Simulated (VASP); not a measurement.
Input of a VASP 6.6.1 run:

File INCAR:

```
SYSTEM = V
ALGO     = Normal         ! electronic algorithm
EDIFF    = 1E-6           ! SCF threshold, eV
ENCUT    = 500            ! plane-wave cutoff, eV
GGA      = PE             ! functional
GGA_COMPAT= .FALSE.      
ISIF     = 2              ! what is computed and relaxed
ISMEAR   = -1             ! smearing method
ISPIN    = 2              ! spin polarisation
LASPH    = .TRUE.         ! aspherical terms in the spheres
LCHARG   = .TRUE.         ! write CHGCAR
LELF     = .TRUE.         ! ELF
LMAXMIX  = 4              ! l up to which the mixer works
LORBIT   = 11             ! projections on sites
LREAL    = .FALSE.        ! projectors in reciprocal space
LVHAR    = .TRUE.       
LWAVE    = .FALSE.        ! write WAVECAR
MAGMOM   = 2              ! initial moments
NBANDS   = 16             ! bands
NELM     = 200            ! most SCF steps
PREC     = Accurate       ! precision mode
SIGMA    = 0.1            ! smearing width, eV
```

Contents of KPOINTS:

```
k-points
0
G
  11 11 11
  0 0 0
```

POSCAR

```
V
1.0
   -1.5101600000      1.5101600000      1.5101600000
    1.5101600000     -1.5101600000      1.5101600000
    1.5101600000      1.5101600000     -1.5101600000
V
1
Direct
    0.0000000000      0.0000000000      0.0000000000
```

Potentials or basis: VASP PAW PBE potentials, release 64 (V_sv).

Run with:

```bash
$ cat potpaw_PBE.64/V_sv/POTCAR > POTCAR
$ mpirun -np 1 vasp_std > vasp.out
```

Task: Predict the pressure.

Result: -3.6 GPa.

Task: Predict the net moment.

Result: 0.00 μB per cell.

Caveat: the cell stands under tension; the moments typed at the start vanished in this run.

Run time: the PBE single point behind this needed 34 s of wall time on one MPI rank of Intel Xeon 8481C. The host was shared with other jobs.
